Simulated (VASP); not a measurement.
# YbSc (P1) in VASP: single point with PBE

Aim: the single point of YbSc with PBE.

Program: VASP 6.6.1. These are calculated values, not measurements. Logs are shortened: lines on timing, memory, paths and dates and some standing lists are left out, and cuts for length are marked.

### Step 1. The cell of the first run

The typed cell holds 2 atoms: a = 4.015 Å, b = 3.918 Å, c = 3.904 Å, α = 87.79°, β = 85.89°, γ = 92.96°.

### Step 2. Single point, PBE

The input, INCAR:

```
SYSTEM = YbSc
PREC = Accurate ; ENCUT = 600
EDIFF = 1E-6 ; ISMEAR = -1
SIGMA = 0.15 ; LREAL = .False.
LASPH = .True. ; NELM = 200
ALGO = Normal ; ISIF = 2
LWAVE = .False. ; LCHARG = .True.
GGA = PE ; LELF = .True.
LVHAR = .True. ; NBANDS = 24
GGA_COMPAT = .False. ; LMAXMIX = 6
```

The input, KPOINTS:

```
Automatic mesh
0
Gamma
  2 2 2
  0.5 0.5 0.5
```

The input, POSCAR:

```
YbSc
1.0
    4.0113660000     -0.1037590000      0.1428600000
   -0.1037590000      3.9158780000      0.0775210000
    0.1428600000      0.0775210000      3.9003420000
Yb Sc
1 1
Direct
    0.7796720000      0.0824160000      0.1699030000
    1.2200710000      0.5216290000      0.5826040000
```

Potentials or basis: VASP PAW PBE potentials, release 64 (Yb, Sc_sv).

On the command line:

```console
> cat potpaw_PBE.64/Yb/POTCAR potpaw_PBE.64/Sc_sv/POTCAR > POTCAR
> mpirun -np 1 vasp_std > vasp.out
```

OUTCAR:

```text
SYSTEM = YbSc
   PREC = Accurate
   ENCUT = 600
   EDIFF = 1E-6
   ISMEAR = -1
   LREAL = .False.
   LASPH = .True.
   NELM = 200
   ISIF = 2
   GGA = PE

 ion  position               nearest neighbor table
   1  0.780  0.082  0.170-   2 3.00   2 3.19   2 3.27   2 3.33   2 3.34
   2  0.220  0.522  0.583-   1 3.00   1 3.19   1 3.27   1 3.33   1 3.34

  LATTYP: Found a triclinic cell.
 ALAT       =     3.9037272192
 B/A-ratio  =     1.4439225450
 C/A-ratio  =     1.8004137516
 COS(alpha) =     0.0050227945
 COS(beta)  =     0.5747861044
 COS(gamma) =     0.7194210653

  Lattice vectors:

 A1 = (  -0.1428600000,  -0.0775210000,  -3.9003420000)
 A2 = (  -0.0391010000,  -3.9933990000,  -3.9778630000)
 A3 = (  -4.2579850000,   3.9421160000,  -3.9656810000)

Analysis of symmetry for initial positions (statically):
=====================================================================
 Subroutine PRICEL returns:
 Original cell was already a primitive cell.

 Routine SETGRP: Setting up the symmetry group for a
 triclinic supercell.

 Subroutine GETGRP returns: Found  1 space group operations
 (whereof  1 operations were pure point group operations)
 out of a pool of  2 trial point group operations.

The static configuration has the point symmetry C_1 .

Analysis of symmetry for dynamics (positions and initial velocities):
=====================================================================
 Subroutine PRICEL returns:
 Original cell was already a primitive cell.

 Routine SETGRP: Setting up the symmetry group for a
 triclinic supercell.

 Subroutine GETGRP returns: Found  1 space group operations
 (whereof  1 operations were pure point group operations)
 out of a pool of  2 trial point group operations.

The dynamic configuration has the point symmetry C_1 .

 Subroutine INISYM returns: Found  1 space group operations
 (whereof  1 operations are pure point group operations),
 and found     1 'primitive' translations

----------------------------------------------------------------------------------------

                                     Primitive cell

  volume of cell :      61.1183

  direct lattice vectors                    reciprocal lattice vectors
     4.011366000 -0.103759000  0.142860000     0.249798262  0.006802709 -0.009284707
    -0.103759000  3.915878000  0.077521000     0.006802709  0.255656347 -0.005330448
     0.142860000  0.077521000  3.900342000    -0.009284707 -0.005330448  0.256833794

  length of vectors
     4.015249942  3.918019391  3.903727219     0.250063301  0.255802381  0.257056837

  position of ions in fractional coordinates (direct lattice)
     0.779672000  0.082416000  0.169903000
     0.220071000  0.521629000  0.582604000

  ion indices of the primitive-cell ions
   primitive index   ion index
                 1           1
                 2           2

----------------------------------------------------------------------------------------

 KPOINTS: Automatic mesh

Automatic generation of k-mesh.
 Grid dimensions read from file:
 generate k-points for:    2    2    2

 Generating k-lattice:

  Cartesian coordinates                     Fractional coordinates (reciprocal lattice)
     0.124899131  0.003401354 -0.004642353     0.500000000  0.000000000  0.000000000
     0.003401354  0.127828173 -0.002665224     0.000000000  0.500000000  0.000000000
    -0.004642353 -0.002665224  0.128416897     0.000000000  0.000000000  0.500000000

  Length of vectors
     0.125031650  0.127901191  0.128528418

  Shift w.r.t. Gamma in fractional coordinates (k-lattice)
     0.500000000  0.500000000  0.500000000

 Subroutine IBZKPT returns following result:
 ===========================================

 Found      4 irreducible k-points:

 Following reciprocal coordinates:
            Coordinates               Weight
  0.250000  0.250000  0.250000      2.000000
 -0.250000  0.250000  0.250000      2.000000
  0.250000 -0.250000  0.250000      2.000000
 -0.250000 -0.250000  0.250000      2.000000
   k-points           NKPTS =      4   k-points in BZ     NKDIM =      4   number of bands    NBANDS=     24
   number of dos      NEDOS =    301   number of ions     NIONS =      2
   total plane-waves  NPLWV =  32768
   dimension x,y,z NGX =    32 NGY =   32 NGZ =   32
   dimension x,y,z NGXF=    64 NGYF=   64 NGZF=   64
   ions per type =               1   1
   NGX,Y,Z   is equivalent  to a cutoff of  13.25, 13.58, 13.63 a.u.
   NGXF,Y,Z  is equivalent  to a cutoff of  26.50, 27.16, 27.26 a.u.
 SYSTEM =  YbSc
   PREC   = accura    normal or accurate (medium, high low for compatibility)
   ISTART =      0    job   : 0-new  1-cont  2-samecut
   ICHARG =      2    charge: 1-file 2-atom 10-const
   ISPIN  =      1    spin polarized calculation?
   LNONCOLLINEAR =      F non collinear calculations
   LSORBIT =      F    spin-orbit coupling
   LASPH  =      T    aspherical Exc in radial PAW
   ENCUT  =  600.0 eV  44.10 Ry    6.64 a.u.   8.02  7.83  7.80*2*pi/ulx,y,z
   NELM   =    200;   NELMIN=  2; NELMDL= -5     # of ELM steps
   EDIFF  = 0.1E-05   stopping-criterion for ELM
   LREAL  =      F    real-space projection
   EDIFFG = 0.1E-04   stopping-criterion for IOM
   NSW    =      0    number of steps for IOM
   IBRION =     -1    ionic relax: 0-MD 1-quasi-New 2-CG
   NFREE  =      0    steps in history (QN), initial steepest desc. (CG)
   ISIF   =      2    stress and relaxation
   ISYM   =      2    0-nonsym 1-usesym 2-fastsym
   POTIM  = 0.5000    time-step for ionic-motion
   TEBEG  =    0.0;   TEEND  =   0.0 temperature during run
   PSTRESS=    0.0 pullay stress
   NELECT =      35.0000    total number of electrons
   NUPDOWN=      -1.0000    fix difference up-down
   EMIN   =  10.00;   EMAX   =-10.00  energy-range for DOS
   EFERMI =   0.00;   METHOD = LEGACY
   ISMEAR =    -1;   SIGMA  =   0.15  broadening in eV -4-tet -1-fermi 0-gaus
   EFERMI_NEDOS =   21; number of points for ismear=-14 and -15
   IALGO  =     38    algorithm
   IMIX   =      4    mixing-type and parameters
     AMIX     =   0.40;   BMIX     =  1.00
     AMIX_MAG =   1.60;   BMIX_MAG =  1.00
  volume/ion in A,a.u.               =      30.56       206.22
  Fermi-wavevector in a.u.,A,eV,Ry     =   1.359483  2.569050 25.146194  1.848193
  Thomas-Fermi vector in A             =   2.486227
   LORBIT       =      0    0 simple, 1 ext, 2 COOP (PROOUT), +10 PAW based schemes
   GGA     = PE    functional components
   LHFCALC =     F    Hartree Fock is set to
   AEXX    =    0.0000 exact exchange contribution
   IVDW    =     0    specifies the selected vdW correction
   LEPSILON=     F    determine dielectric tensor
   LRPA    =     F    only Hartree local field effects (RPA)
 non-spin polarized calculation
  energy-cutoff  :      600.00
  volume of cell :       61.12
 maximum number of plane-waves:      2046
   NGX = 15   NGY = 15   NGZ = 15

 number of electron      35.0000004 magnetization

 Free energy of the ion-electron system (eV)
  ---------------------------------------------------
  ext. energy  EPLUGINS =         0.00000000
  ---------------------------------------------------
  free energy    TOTEN  =        -8.67575218 eV

  energy without entropy =       -8.16422653  energy(sigma->0) =       -8.41998935

 E-fermi :   2.4006     XC(G=0):  -9.5795

 val. band max:        2.3773960654   @ k =   0.2500  -0.2500   0.2500
 cond. band min:       2.4068583640   @ k =  -0.2500   0.2500   0.2500
 fundamental gap:      0.0294622986
 Fermi energy:         2.4005788657

 k-point     1 :       0.2500    0.2500    0.2500
  band No.  band energies     occupation
      1     -49.4240      2.00000
      2     -47.3697      2.00000
      3     -26.0253      2.00000
      4     -26.0163      2.00000
      5     -26.0144      2.00000
      6     -21.7351      2.00000
[... 16 lines left out ...]
     23       5.4374      0.00000
     24       6.1911      0.00000

 k-point     2 :      -0.2500    0.2500    0.2500
  band No.  band energies     occupation
      1     -49.4240      2.00000
      2     -47.3696      2.00000
      3     -26.0252      2.00000
      4     -26.0170      2.00000
      5     -26.0144      2.00000
      6     -21.7297      2.00000
[... 16 lines left out ...]
     23       5.5735      0.00000
     24       6.1679      0.00000

 k-point     3 :       0.2500   -0.2500    0.2500
  band No.  band energies     occupation
      1     -49.4241      2.00000
      2     -47.3696      2.00000
      3     -26.0258      2.00000
      4     -26.0174      2.00000
      5     -26.0133      2.00000
      6     -21.7298      2.00000
[... 16 lines left out ...]
     23       5.4710      0.00000
     24       6.2381      0.00000

 k-point     4 :      -0.2500   -0.2500    0.2500
  band No.  band energies     occupation
      1     -49.4239      2.00000
      2     -47.3698      2.00000
      3     -26.0249      2.00000
      4     -26.0172      2.00000
      5     -26.0149      2.00000
      6     -21.7348      2.00000
[... 16 lines left out ...]
     23       5.5740      0.00000
     24       5.9176      0.00000

------------------------ aborting loop because EDIFF is reached ----------------------------------------

  FORCE on cell =-STRESS in cart. coord.  units (eV):
  Direction    XX          YY          ZZ          XY          YZ          ZX
  --------------------------------------------------------------------------------------
  -------------------------------------------------------------------------------------
  Total        1.2581731      1.2657879      1.0981523      0.3719525      0.3172912      0.2019392
  in kB       32.9821869     33.1818057     28.7873470      9.7504914      8.3175833      5.2937058
  external PRESSURE =      31.6504465 kB  Pullay stress =       0.0000000 kB

 VOLUME and BASIS-vectors are now :
 -----------------------------------------------------------------------------
  energy-cutoff  :      600.00
  volume of cell :       61.12
      direct lattice vectors                 reciprocal lattice vectors
     4.011366000 -0.103759000  0.142860000     0.249798262  0.006802709 -0.009284707
    -0.103759000  3.915878000  0.077521000     0.006802709  0.255656347 -0.005330448
     0.142860000  0.077521000  3.900342000    -0.009284707 -0.005330448  0.256833794

 POSITION                                       TOTAL-FORCE (eV/Angst)
 -----------------------------------------------------------------------------------
      3.14327      0.25500      0.78045        -0.659946     -0.731286     -0.794161
      0.91189      2.06497      2.34423         0.659946      0.731286      0.794161
 -----------------------------------------------------------------------------------
    total drift:                                0.000885      0.001904     -0.000687

  FREE ENERGIE OF THE ION-ELECTRON SYSTEM (eV)
  ---------------------------------------------------
  free  energy   TOTEN  =        -8.6757521770 eV

  energy  without entropy=       -8.1642265325  energy(sigma->0) =       -8.41998935
```

It took 8.5 s on 1 thread of Intel Xeon 6975P-C (Granite Rapids), shared host; peak memory 0.18 GiB.

Results:

* Free energy: -8.6758 eV
* Pressure: 3.2 GPa
* Largest force: 1.265 eV/Å

Forces in eV/Å, atoms in the order of the input:
```
Yb  -0.660 -0.731 -0.794
Sc   0.660  0.731  0.794
```

Stress tensor (GPa, compression positive):
```
3.30 0.98 0.53
0.98 3.32 0.83
0.53 0.83 2.88
```

Levels at points of the mesh, in eV from the Fermi level:
| k point | band 14 | band 15 | band 16 | band 17 | band 18 | band 19 | band 20 | band 21 |
| --- | --- | --- | --- | --- | --- | --- | --- | --- |
| (0.25, 0.25, 0.25) | -0.78 | -0.77 | -0.76 | -0.29 | 0.05 | 0.42 | 0.72 | 0.81 |

Caveat: the k points lie up to 0.81 Å⁻¹ apart; spin-orbit coupling is left out, which moves the levels of the heavy elements; without U or exact exchange the f levels are misplaced, which can close gaps and shift moments and volumes; forces of over 1 eV/Å act on the atoms, so gaps and moduli don't describe the material at rest. Spin polarisation is off, so any magnetic state and its effect on volume and gap are missing.
